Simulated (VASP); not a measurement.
A run of VASP 6.6.1 is set up as follows.

INCAR

```
PREC = Accurate
ENCUT = 520
EDIFF = 1E-7
ISMEAR = 0
SIGMA = 0.15
LREAL = Auto
LASPH = T
NELM = 60
ALGO = Normal
ISIF = 2
LWAVE = F
LCHARG = F
GGA = PE
NBANDS = 70
```

The input KPOINTS:

```
regular mesh
0
Gamma
  2 2 2
```

The input POSCAR:

```
Na16H
1.0
    8.4600000000      0.0000000000      0.0000000000
    0.0000000000      8.4600000000      0.0000000000
    0.0000000000      0.0000000000      8.4600000000
Na H
16 1
Direct
   -0.0019230496     -0.0002970449      0.0151464539
    0.5048951537     -0.0002938534      0.0049224586
    0.0183836879      0.4996951537      0.0028907801
   -0.0286751773     -0.0003278960      0.4804182033
    0.2558074468      0.2463949173      0.2601309693
    0.4857106383      0.4996920804     -0.0054895981
    0.5326270686     -0.0003276596      0.4885893617
    0.7494866430      0.2624273050      0.2444807329
   -0.0023706856      0.4996998818      0.5040288416
    0.2558095745      0.7530145390      0.2601264775
    0.2473873522      0.2366973995      0.7393556738
    0.5062453901      0.4996964539      0.5127477541
    0.7494806147      0.7370346336      0.2445125296
    0.7570117021      0.2515179669      0.7661621749
    0.2473886525      0.7627041371      0.7393674941
    0.7570099291      0.7478939716      0.7661687943
    0.7499288416     -0.0002807329      0.3179639480
```

Potentials or basis: VASP PAW PBE potentials, release 64 (Na_pv, H).

Command:

```bash
$ cat potpaw_PBE.64/Na_pv/POTCAR potpaw_PBE.64/H/POTCAR > POTCAR
$ mpirun -np 1 vasp_std > vasp.out
```

Problem. Predict the largest force.

Solution. 0.017 eV/Å.

Problem. What does it give for the pressure?

Solution. -0.2 GPa.

Problem. Predict the band gap on the k mesh.

Solution. Zero (an odd number of electrons rules out a gap without spin polarisation).

Forces in eV/Å, atoms in the order of the input:
```
Na   0.003  0.000 -0.010
Na   0.002  0.000  0.001
Na   0.003  0.000 -0.004
Na   0.015  0.000  0.009
Na  -0.004  0.000 -0.001
Na   0.000  0.000  0.005
Na  -0.004  0.000 -0.007
Na  -0.008 -0.013  0.005
Na   0.002  0.000  0.004
Na  -0.004  0.000 -0.001
Na   0.002  0.004  0.002
Na   0.002  0.000 -0.006
Na  -0.008  0.012  0.005
Na  -0.003  0.002  0.001
Na   0.002 -0.004  0.002
Na  -0.003 -0.003  0.001
H    0.005  0.000 -0.005
```

Caveat: the k points lie up to 0.37 Å⁻¹ apart, too coarse for converged energies and pressures of a metal.

Cost: the PBE single point behind this (17 atoms in its input) needed 14 min on one MPI rank of Intel Xeon 8259CL. The host was shared, so the time is rough.
